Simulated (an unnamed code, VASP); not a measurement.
## Two plane-wave programs on BAs

File POSCAR:

```
BAs
1.0
    3.3657095623      0.0000000000      0.0000000000
   -1.6828547811      2.9147899827      0.0000000000
    0.0000000000      0.0000000000     24.6000000000
B As
1 1
Direct
    0.3333333333      0.6666666667      0.3333307616
    0.6666666667      0.3333333333      0.3333359051
```

Contents of INCAR.step1:

```
PREC = Accurate
ENCUT = 420
EDIFF = 1E-5
ISMEAR = 0
SIGMA = 0.01
LREAL = F
LASPH = T
NELM = 120
ALGO = Normal
ISIF = 2
LWAVE = T
LDIPOL = T
IDIPOL = 3
DIPOL = 0.5 0.5 0.333
GGA = PE
NBANDS = 11
GGA_COMPAT = F
NELMDL = -8
```

Contents of INCAR.step2:

```
PREC = Accurate
ENCUT = 420
EDIFF = 1E-6
ISMEAR = 0
SIGMA = 0.01
LREAL = F
LASPH = T
NELM = 120
ALGO = Normal
ISIF = 2
LWAVE = F
LCHARG = T
LDIPOL = T
IDIPOL = 3
DIPOL = 0.5 0.5 0.333
GGA = PE
LHFCALC = T
HFSCREEN = 0.2079
PRECFOCK = Normal
LELF = T
LVHAR = T
LVACPOTAV = T
ISTART = 1
NBANDS = 11
GGA_COMPAT = F
```

The input KPOINTS:

```
regular mesh
0
Gamma
  6 6 1
```

Input for the unnamed code:

```yaml
crystal:
  lattice:
    - [3.3657095623, 0.0, 0.0]
    - [-1.6828547811, 2.9147899827, 0.0]
    - [0.0, 0.0, 24.6]
  atoms:
    - { symbol: B, position: [0.3333333333, 0.6666666667, 0.3333307616] }
    - { symbol: As, position: [0.6666666667, 0.3333333333, 0.3333359051] }
  periodic: [true, true, false]
kpoints:
  mp_grid: { grid: [6, 6, 1] }
hamiltonian:
  xc: hse06
scf:
  occupations: { method: fixed }
  n_extra_bands: 4
output:
  forces: true
  stress: true
  eigenvalues: true
```

Alike in both runs: task single point; functional HSE06; k mesh 6 × 6 × 1; no spin polarisation.

```csv
,VASP,unnamed code
version,VASP 6.6.1,unnamed code
potentials or method,"VASP PAW PBE potentials, release 64 (B, As)","plane waves, PAW"
plane-wave cutoff (eV),420,420
occupations,"gaussian, width 0.01 eV",fixed
valence electrons in the cell,8,18
```

The unnamed code gave:

```
gap on the k mesh at the Fermi level (eV) : 1.15
```

Problem. What did VASP give for the same quantities?

Solution. gap on the k mesh at the Fermi level (eV): 1.16.

VASP's potentials hold 8 valence electrons a cell and the unnamed code's 18, so a difference there can come from the potentials and not from the codes. The unnamed code's warnings: stress exchange threshold loose, stress scf threshold loose, structure snapped to symmetry.

Run times:

- unnamed code: 34 s of wall time on 4 threads of an Arm Neoverse V1, started by `dft run input.yaml --threads 4 --pin off --max-ram 4608MiB --backend cpu --events-out ev --progress --plain --runs-dir out`.

Each time is that of a single run on a shared host, so it is rough. A run may also have computed things that aren't shown. The unnamed code was a development build.
